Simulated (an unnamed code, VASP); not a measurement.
## LiF: VASP beside the unnamed code

```
Li F
1.0
     0.00000    2.01322    2.01322
     2.01322    0.00000    2.01322
     2.01322    2.01322    0.00000
Li F
1 1
Direct
  0.00000 0.00000 0.00000
  0.50000 0.50000 0.50000
```

Alike in both runs: task single point; functional PBE; k mesh 10 × 10 × 10; occupations gaussian, width 0.02 eV; no spin polarisation.

|  | VASP | unnamed code |
| --- | --- | --- |
| version | VASP 6.6.1 | unnamed code |
| potentials or method | VASP PAW PBE potentials, release 64 (Li_sv, F) | scalar-relativistic, plane waves, PAW |
| plane-wave cutoff (eV) | 750 | 600 |
| valence electrons in the cell | 10 | 10 |

```tsv
	VASP	unnamed code	unnamed code less VASP
gap on the k mesh at the Fermi level (eV)	9.09	9.10	+0.007
least direct gap on the mesh (eV)	9.09	9.10	+0.007
pressure (GPa)	1.5	2.2	+0.72
```

Cost of the runs:

- unnamed code: 0.98 s of wall time on 1 thread of an Arm Neoverse V2, started by `dft run input.yaml --threads 1 --pin off --max-ram 3072MiB --backend cpu --events-out ev --progress --plain --runs-dir out`.

Each time is that of a single run on a shared host, so it is rough. A run may also have computed things that aren't shown. The unnamed code was a development build. These times show the scale of the cost.
